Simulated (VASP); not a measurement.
# OsIF in VASP: notebook

Aim: see how the results for OsIF move with the level of theory and the settings. Levels: PBE, r2SCAN. Tasks: relaxation of cell and atoms, single point.

All numbers are computed with VASP 6.6.1; they aren't measurements. Logs are shortened: lines on timing, memory, paths and dates and some standing lists are left out, and cuts for length are marked.

### Step 1. The cell of the first run

The cell holds a slab with vacuum, 3 atoms: a = 3.524 Å, b = 3.524 Å, c = 18.000 Å, α = 90.00°, β = 90.00°, γ = 120.00°.

### Step 2. Relaxation of cell and atoms, PBE

INCAR

```
PREC = Accurate
ENCUT = 600
EDIFF = 1E-6
ISMEAR = -1
SIGMA = 0.02
LREAL = False
LASPH = True
NELM = 60
ALGO = Normal
ISIF = 3
LWAVE = False
LCHARG = False
LDIPOL = True
IDIPOL = 3
DIPOL = 0.5 0.5 0.500
GGA = PE
IBRION = 2
NSW = 80
EDIFFG = -0.005
```

KPOINTS

```
regular mesh
0
Gamma
  12 12 1
```

POSCAR

```
OsIF
1.0
    3.5237924800      0.0000000000      0.0000000000
   -1.7618962400      3.0516938053      0.0000000000
    0.0000000000      0.0000000000     18.0000000000
Os F I
1 1 1
Direct
    0.0000000000      0.0000000000      0.5000000000
    0.3333333333      0.6666666667      0.5795472716
    0.6666666667      0.3333333333      0.4204527284
```

Potentials or basis: VASP PAW PBE potentials, release 64 (Os, F, I).

Command:

```bash
$ cat potpaw_PBE.64/Os/POTCAR potpaw_PBE.64/F/POTCAR potpaw_PBE.64/I/POTCAR > POTCAR
$ mpirun -np 1 vasp_std > vasp.out
```

OUTCAR:

```text
PREC = Accurate
   ENCUT = 600
   EDIFF = 1E-6
   ISMEAR = -1
   LREAL = False
   LASPH = True
   NELM = 60
   ISIF = 3
   GGA = PE
   IBRION = 2
   NSW = 80
   EDIFFG = -0.005

 ion  position               nearest neighbor table
   1  0.000  0.000  0.500-   2 2.49   3 2.49   2 2.49   3 2.49   3 2.49   2 2.49
   2  0.333  0.667  0.580-   1 2.49   1 2.49   1 2.49
   3  0.667  0.333  0.420-   1 2.49   1 2.49   1 2.49

  LATTYP: Found a hexagonal cell.
 ALAT       =     3.5237924800
 C/A-ratio  =     5.1081328149

  Lattice vectors:

 A1 = (   3.5237924800,   0.0000000000,   0.0000000000)
 A2 = (  -1.7618962400,   3.0516938053,   0.0000000000)
 A3 = (   0.0000000000,   0.0000000000,  18.0000000000)

Analysis of symmetry for initial positions (statically):
=====================================================================
 Subroutine PRICEL returns:
 Original cell was already a primitive cell.

 Routine SETGRP: Setting up the symmetry group for a
 hexagonal supercell.

 Subroutine GETGRP returns: Found  6 space group operations
 (whereof  6 operations were pure point group operations)
 out of a pool of 24 trial point group operations.

The static configuration has the point symmetry C_3v.

Analysis of symmetry for dynamics (positions and initial velocities):
=====================================================================
 Subroutine PRICEL returns:
 Original cell was already a primitive cell.

 Routine SETGRP: Setting up the symmetry group for a
 hexagonal supercell.

 Subroutine GETGRP returns: Found  6 space group operations
 (whereof  6 operations were pure point group operations)
 out of a pool of 24 trial point group operations.

The dynamic configuration has the point symmetry C_3v.

 Subroutine INISYM returns: Found  6 space group operations
 (whereof  6 operations are pure point group operations),
 and found     1 'primitive' translations

----------------------------------------------------------------------------------------

                                     Primitive cell

  volume of cell :     193.5636

  direct lattice vectors                    reciprocal lattice vectors
     3.523792480  0.000000000  0.000000000     0.283785156  0.163843436  0.000000000
    -1.761896240  3.051693805  0.000000000     0.000000000  0.327686873  0.000000000
     0.000000000  0.000000000 18.000000000     0.000000000  0.000000000  0.055555556

  length of vectors
     3.523792480  3.523792480 18.000000000     0.327686873  0.327686873  0.055555556

  position of ions in fractional coordinates (direct lattice)
     0.000000000  0.000000000  0.500000000
     0.333333333  0.666666667  0.579547272
     0.666666667  0.333333333  0.420452728

  ion indices of the primitive-cell ions
   primitive index   ion index
                 1           1
                 2           2
                 3           3

----------------------------------------------------------------------------------------

 KPOINTS: regular mesh

Automatic generation of k-mesh.
 Grid dimensions read from file:
 generate k-points for:   12   12    1

 Generating k-lattice:

  Cartesian coordinates                     Fractional coordinates (reciprocal lattice)
     0.023648763  0.013653620  0.000000000     0.083333333  0.000000000  0.000000000
     0.000000000  0.027307239  0.000000000     0.000000000  0.083333333  0.000000000
     0.000000000  0.000000000  0.055555556     0.000000000  0.000000000  1.000000000

  Length of vectors
     0.027307239  0.027307239  0.055555556

  Shift w.r.t. Gamma in fractional coordinates (k-lattice)
     0.000000000  0.000000000  0.000000000

 Subroutine IBZKPT returns following result:
 ===========================================

 Found     19 irreducible k-points:

 Following reciprocal coordinates:
            Coordinates               Weight
  0.000000  0.000000  0.000000      1.000000
  0.083333  0.000000  0.000000      6.000000
  0.166667  0.000000  0.000000      6.000000
  0.250000  0.000000  0.000000      6.000000
  0.333333  0.000000  0.000000      6.000000
  0.416667  0.000000  0.000000      6.000000
[... 11 lines left out ...]
  0.333333  0.250000  0.000000     12.000000
  0.333333  0.333333  0.000000      2.000000
   k-points           NKPTS =     19   k-points in BZ     NKDIM =     19   number of bands    NBANDS=     15
   number of dos      NEDOS =    301   number of ions     NIONS =      3
   total plane-waves  NPLWV = 112896
   dimension x,y,z NGX =    28 NGY =   28 NGZ =  144
   dimension x,y,z NGXF=    56 NGYF=   56 NGZF=  288
   ions per type =               1   1   1
   NGX,Y,Z   is equivalent  to a cutoff of  13.21, 13.21, 13.30 a.u.
   NGXF,Y,Z  is equivalent  to a cutoff of  26.42, 26.42, 26.60 a.u.
 SYSTEM =  unknown system
   PREC   = accura    normal or accurate (medium, high low for compatibility)
   ISTART =      0    job   : 0-new  1-cont  2-samecut
   ICHARG =      2    charge: 1-file 2-atom 10-const
[... 51 lines left out ...]
  ---------------------------------------------------
  ext. energy  EPLUGINS =         0.00000000
  ---------------------------------------------------
  free energy    TOTEN  =       -13.65015772 eV

  energy without entropy =      -13.65015771  energy(sigma->0) =      -13.65015771

------------------------ aborting loop because EDIFF is reached ----------------------------------------

  FORCE on cell =-STRESS in cart. coord.  units (eV):
  Direction    XX          YY          ZZ          XY          YZ          ZX
  --------------------------------------------------------------------------------------
  -------------------------------------------------------------------------------------
  Total        3.2838247      3.2838247     -3.0899099     -0.0000000     -0.0000000      0.0000000
  in kB       27.1810837     27.1810837    -25.5759997     -0.0000000     -0.0000000      0.0000000
  external PRESSURE =       9.5953892 kB  Pullay stress =       0.0000000 kB
[... 92 lines left out ...]
  FREE ENERGIE OF THE ION-ELECTRON SYSTEM (eV)
  ---------------------------------------------------
  free  energy   TOTEN  =       -14.1323236307 eV

  energy  without entropy=      -14.1323236306  energy(sigma->0) =      -14.13232363

 dipolmoment           0.000000     -0.000000      0.181649 electrons x Angstroem

[... ionic steps 4 to 57 ...]

--------------------------------------- Ionic step       58  -------------------------------------------

 number of electron      21.9999997 magnetization

------------------------ aborting loop because EDIFF is reached ----------------------------------------

  FORCE on cell =-STRESS in cart. coord.  units (eV):
  Direction    XX          YY          ZZ          XY          YZ          ZX
  --------------------------------------------------------------------------------------
  -------------------------------------------------------------------------------------
  Total        0.0238764      0.0238764      0.0251452     -0.0000000     -0.0000000      0.0000000
  in kB        0.2303475      0.2303475      0.2425875     -0.0000000     -0.0000000      0.0000000
  external PRESSURE =       0.2344275 kB  Pullay stress =       0.0000000 kB
[... 59 lines left out ...]
  energy  without entropy=      -14.2482324552  energy(sigma->0) =      -14.24823246

--------------------------------------- Ionic step       60  -------------------------------------------

 number of electron      21.9999997 magnetization

 dipolmoment          -0.000000     -0.000000      0.163185 electrons x Angstroem

 Free energy of the ion-electron system (eV)
  ---------------------------------------------------
  ext. energy  EPLUGINS =         0.00000000
  ---------------------------------------------------
  free energy    TOTEN  =       -14.24824126 eV

  energy without entropy =      -14.24824126  energy(sigma->0) =      -14.24824126

 E-fermi :  -0.9391     XC(G=0):  -4.4459

 val. band max:       -1.3839329546   @ k =   0.0833   0.0833   0.0000
 cond. band min:      -0.0383245343   @ k =   0.3333   0.3333   0.0000
 fundamental gap:      1.3456084204
 Fermi energy:        -0.9390639069

 k-point     1 :       0.0000    0.0000    0.0000
  band No.  band energies     occupation
      1     -23.9616      2.00000
      2     -16.2593      2.00000
      3      -7.1973      2.00000
      4      -6.8107      2.00000
      5      -6.8107      2.00000
      6      -4.6569      2.00000
      7      -4.4768      2.00000
      8      -4.4768      2.00000
      9      -2.3109      2.00000
     10      -2.3109      2.00000
     11      -1.4319      2.00000
     12       1.2797      0.00000
     13       1.4544      0.00000
     14       1.4544      0.00000
     15       2.9095      0.00000
[... 309 lines left out ...]
      1     -23.9002      2.00000
      2     -15.4010      2.00000
      3      -7.5164      2.00000
      4      -7.3622      2.00000
      5      -6.4530      2.00000
      6      -5.4707      2.00000
      7      -5.3336      2.00000
      8      -5.3247      2.00000
      9      -1.8872      2.00000
     10      -1.7167      2.00000
     11      -1.6929      2.00000
     12      -0.0383      0.00000
     13       0.9820      0.00000
     14       3.1012      0.00000
     15       4.3421      0.00000

------------------------ aborting loop because EDIFF is reached ----------------------------------------

 vacuum level on the upper side and lower side of the slab       (xc-potential included)         0.934        -1.436

  FORCE on cell =-STRESS in cart. coord.  units (eV):
  Direction    XX          YY          ZZ          XY          YZ          ZX
  --------------------------------------------------------------------------------------
  -------------------------------------------------------------------------------------
  Total       -0.0072897     -0.0072897      0.0111547      0.0000000      0.0000000      0.0000000
  in kB       -0.0702714     -0.0702714      0.1075294      0.0000000      0.0000000      0.0000000
  external PRESSURE =      -0.0110044 kB  Pullay stress =       0.0000000 kB

 VOLUME and BASIS-vectors are now :
 -----------------------------------------------------------------------------
  energy-cutoff  :      600.00
  volume of cell :      166.20
      direct lattice vectors                 reciprocal lattice vectors
     3.799606521  0.000000000  0.000000000     0.263185147  0.151950015  0.000000000
    -1.899803260  3.290555771 -0.000000000    -0.000000000  0.303900031  0.000000000
    -0.000000000 -0.000000000 13.293310035    -0.000000000  0.000000000  0.075225809
[... 9 lines left out ...]
  FREE ENERGIE OF THE ION-ELECTRON SYSTEM (eV)
  ---------------------------------------------------
  free  energy   TOTEN  =       -14.2482412613 eV

  energy  without entropy=      -14.2482412613  energy(sigma->0) =      -14.24824126

 reached required accuracy - stopping structural energy minimisation

 vacuum level on the upper side and lower side of the slab         4.659         2.224
```

Run time: 25 min. Hardware: 1 thread of Intel Xeon 6975P-C (Granite Rapids), shared host; peak memory 0.42 GiB.

Results:

```yaml
Free_energy: -14.2482 eV
Relaxed_cell: a = 3.800 Å, b = 3.800 Å, c = 13.293 Å, α = 90.00°, β = 90.00°, γ = 120.00°
Space_group_after_relaxing_to_0.1_Å: P3m1 (No. 156)
Energy_gained_by_relaxing: 199.4 meV/atom
Ionic_steps: 60
Band_gap_on_the_k_mesh: 1.35 eV (least direct gap 1.56 eV)
```

Forces in eV/Å, atoms in the order of the input:
```
Os   0.000  0.000 -0.001
F    0.000  0.000  0.003
I    0.000  0.000 -0.002
```

Step by step:
| step | energy change (eV) | largest force (eV/Å) | pressure (GPa) | volume (Å³) |
| --- | --- | --- | --- | --- |
| 1 | 0.0000 | 1.2331 | 0.96 | 193.56 |
| 3 | -0.4822 | 0.9241 | -1.31 | 208.59 |
| 5 | -0.5591 | 1.0280 | 0.29 | 198.97 |
| 7 | -0.5915 | 0.0233 | 0.16 | 196.93 |
| 9 | -0.5923 | 0.0819 | -0.08 | 198.01 |
| 11 | -0.5923 | 0.0758 | -0.04 | 197.92 |
| 13 | -0.5927 | 0.0497 | -0.01 | 197.89 |
| 15 | -0.5926 | 0.0290 | -0.02 | 197.90 |
| 17 | -0.5927 | 0.0400 | -0.01 | 197.90 |
| 19 | -0.5929 | 0.0198 | 0.00 | 197.49 |
| 21 | -0.5929 | 0.0074 | 0.00 | 197.60 |
| 23 | -0.5929 | 0.0102 | 0.00 | 197.57 |
| 25 | -0.5930 | 0.0241 | -0.01 | 197.28 |
| 27 | -0.5930 | 0.0112 | -0.02 | 197.05 |
| 29 | -0.5931 | 0.0767 | -0.05 | 196.04 |
| 31 | -0.5931 | 0.0426 | -0.03 | 196.48 |
| 33 | -0.5931 | 0.0287 | -0.02 | 196.65 |
| 35 | -0.5932 | 0.0237 | -0.02 | 196.20 |
| 37 | -0.5933 | 0.0243 | 0.04 | 195.42 |
| 39 | -0.5934 | 0.0224 | 0.05 | 194.62 |
| 41 | -0.5938 | 0.0495 | 0.10 | 191.40 |
| 43 | -0.5941 | 0.0307 | 0.06 | 190.63 |
| 45 | -0.5946 | 0.0709 | -0.10 | 187.12 |
| 47 | -0.5946 | 0.0341 | -0.04 | 187.94 |
| 49 | -0.5954 | 0.0450 | -0.04 | 183.82 |
| 51 | -0.5958 | 0.0670 | -0.04 | 181.29 |
| 53 | -0.5962 | 0.0680 | -0.03 | 178.46 |
| 55 | -0.5977 | 0.0399 | 0.02 | 168.23 |
| 57 | -0.5980 | 0.0400 | 0.00 | 165.96 |
| 59 | -0.5981 | 0.0109 | 0.02 | 166.07 |
| 60 | -0.5981 | 0.0025 | 0.00 | 166.20 |

Final structure:
```yaml
crystal:
  lattice:
    - [3.79961, 0.00000, 0.00000]
    - [-1.89980, 3.29056, 0.00000]
    - [0.00000, 0.00000, 13.29331]
  atoms:
    - { symbol: Os, position: [0.00000, 0.00000, 0.50591] }
    - { symbol: F, position: [0.33333, 0.66667, 0.58236] }
    - { symbol: I, position: [0.66667, 0.33333, 0.41172] }
```

Levels at points of the mesh, in eV from the valence-band top:
```tsv
k point	band 7	band 8	band 9	band 10	band 11	band 12	band 13	band 14	band 15
(0.00, 0.00, 0.00)	-3.09	-3.09	-0.93	-0.93	-0.05	2.66	2.84	2.84	4.29
(0.50, 0.00, 0.00)	-4.10	-3.50	-0.79	-0.27	-0.23	1.42	2.39	3.54	5.38
```

Caveat: the relaxation moved the vacuum too, so the length across it says nothing of the material; a cell axis changed by over 15 % at a fixed basis, so the end point is rough; spin-orbit coupling is left out, which moves the levels of the heavy elements.

### Step 3. Single point, r2SCAN

This run uses another cell than the first one.

POSCAR

```
OsIF
1.0
    3.7703224017      0.0000000000      0.0000000000
   -1.8851612008      3.2651949803      0.0000000000
    0.0000000000      0.0000000000     29.5274035552
Os F I
1 1 1
Direct
    0.0000000000      0.0000000000      0.3078526455
    0.3333333333      0.6666666667      0.3413672346
    0.6666666667      0.3333333333      0.2651849354
```

INCAR.step1

```
SYSTEM = OsIF
PREC = Accurate
ENCUT = 520
ISMEAR = -1
SIGMA = 0.02
LREAL = .FALSE.
LASPH = .TRUE.
NELM = 80
LDIPOL = .TRUE.
IDIPOL = 3
DIPOL = 0.5 0.5 0.305
NBANDS = 18
GGA = PE
ALGO = Normal
EDIFF = 1E-4
LWAVE = .TRUE.
LCHARG = .FALSE.
```

INCAR.step2

```
SYSTEM = OsIF
PREC = Accurate
ENCUT = 520
EDIFF = 1E-6
ISMEAR = -1
SIGMA = 0.02
LREAL = .FALSE.
LASPH = .TRUE.
NELM = 80
ALGO = Normal
ISIF = 2
LWAVE = .FALSE.
LCHARG = .TRUE.
LDIPOL = .TRUE.
IDIPOL = 3
DIPOL = 0.5 0.5 0.305
METAGGA = R2SCAN
LMIXTAU = .TRUE.
LELF = .TRUE.
LVHAR = .TRUE.
LVACPOTAV = .TRUE.
NBANDS = 18
ISTART = 1
```

KPOINTS

```
regular mesh
0
G
  12 12 1
  0 0 0
```

Potentials or basis: VASP PAW PBE potentials, release 64 (Os, F, I).

Command:

```bash
$ cat potpaw_PBE.64/Os/POTCAR potpaw_PBE.64/F/POTCAR potpaw_PBE.64/I/POTCAR > POTCAR
$ cp INCAR.step1 INCAR
$ mpirun -np 1 vasp_std > vasp.out
$ cp INCAR.step2 INCAR
$ mpirun -np 1 vasp_std > vasp.out
```

Wall time 8.1 min (1 thread of Intel Xeon 6975P-C (Granite Rapids), shared host); peak memory 0.56 GiB.

It converged, with:

```
Free energy                            : -80.6351 eV
Largest force                          : 0.028 eV/Å
Band gap on the k mesh                 : 1.67 eV (least direct gap 1.91 eV)
Ionisation potential of the upper face : 6.42 eV
```

Forces on the atoms (eV/Å):
```
Os   0.000  0.000 -0.006
F    0.000  0.000  0.028
I    0.000  0.000 -0.023
```

Levels at points of the mesh, in eV from the valence-band top:
```tsv
k point	band 9	band 10	band 11	band 12	band 13	band 14
(0.00, 0.00, 0.00)	-0.95	-0.95	-0.04	3.27	3.27	3.28
(0.50, 0.00, 0.00)	-0.80	-0.28	-0.23	1.93	2.84	4.03
```

Caveat: the PAW data sets were made with another functional, which shifts forces and pressure a little; spin-orbit coupling is left out, which moves the levels of the heavy elements.

### Step 4. Single point, r2SCAN

This run uses another cell than the first one.

POSCAR is that of step 3.

INCAR.step1

```
PREC = Accurate
ENCUT = 520
ISMEAR = 0
SIGMA = 0.01
LREAL = False
LASPH = True
NELM = 60
LDIPOL = True
IDIPOL = 3
DIPOL = 0.5 0.5 0.305
NBANDS = 18
GGA = PE
ALGO = Normal
EDIFF = 1E-4
LWAVE = True
LCHARG = False
```

INCAR.step2

```
PREC = Accurate
ENCUT = 520
EDIFF = 1E-7
ISMEAR = 0
SIGMA = 0.01
LREAL = False
LASPH = True
NELM = 60
ALGO = Normal
ISIF = 2
LWAVE = False
LCHARG = True
LDIPOL = True
IDIPOL = 3
DIPOL = 0.5 0.5 0.305
METAGGA = R2SCAN
LMIXTAU = True
LELF = True
LVHAR = True
LVACPOTAV = True
NBANDS = 18
ISTART = 1
```

KPOINTS

```
Automatic mesh
0
Gamma
  12 12 1
```

Command:

```bash
$ cat potpaw_PBE.64/Os/POTCAR potpaw_PBE.64/F/POTCAR potpaw_PBE.64/I/POTCAR > POTCAR
$ cp INCAR.step1 INCAR
$ mpirun -np 1 vasp_std > vasp.out
$ cp INCAR.step2 INCAR
$ mpirun -np 1 vasp_std > vasp.out
```

Wall time 9.8 min (1 thread of Intel Xeon 6975P-C (Granite Rapids), shared host); peak memory 0.56 GiB.

The run converged. Its results:

```yaml
Free_energy: -80.6351 eV
Largest_force: 0.028 eV/Å
Band_gap_on_the_k_mesh: 1.67 eV (least direct gap 1.91 eV)
```

Forces on the atoms (eV/Å):
```
Os   0.000  0.000 -0.006
F    0.000  0.000  0.028
I    0.000  0.000 -0.023
```

Levels at points of the mesh, in eV from the valence-band top:
```csv
k point,band 7,band 8,band 9,band 10,band 11,band 12,band 13,band 14,band 15,band 16
"(0.00, 0.00, 0.00)",-3.18,-3.18,-0.95,-0.95,-0.04,3.27,3.27,3.28,4.32,4.78
"(0.50, 0.00, 0.00)",-4.34,-3.69,-0.80,-0.28,-0.23,1.93,2.84,4.03,6.03,7.24
```

Caveat: the PAW data sets were made with another functional, which shifts forces and pressure a little; spin-orbit coupling is left out, which moves the levels of the heavy elements.

### Step 5. Summary

```tsv
task	level	cell	cutoff (eV)	smearing	gap on the mesh (eV)	largest force (eV/Å)
relaxation of cell and atoms	PBE	relaxed from a = 3.524, b = 3.524, c = 18.000 Å, angles 90.0, 90.0, 120.0°, 3 atoms, atomic positions A	600	fermi-dirac 0.02 eV	1.35	-
single point	r2SCAN	a = 3.770, b = 3.770, c = 29.527 Å, angles 90.0, 90.0, 120.0°, 3 atoms, atomic positions B	520	fermi-dirac 0.02 eV	1.67	0.03
single point	r2SCAN	a = 3.770, b = 3.770, c = 29.527 Å, angles 90.0, 90.0, 120.0°, 3 atoms, atomic positions B	520	gaussian 0.01 eV	1.67	0.03
```

Alike in all rows: potentials or basis VASP PAW PBE potentials, release 64 (Os, F, I); no spin polarisation; k mesh 12 × 12 × 1.

Caveats: spin-orbit coupling is left out, which moves the levels of the heavy elements; the PAW data sets were made with another functional, which shifts forces and pressure a little (at least some runs); the relaxation moved the vacuum too, so the length across it says nothing of the material (at least some runs); a cell axis changed by over 15 % at a fixed basis, so the end point is rough (at least some runs).

Total energies depend on the potentials used, so only differences within one code and one set of settings carry meaning.
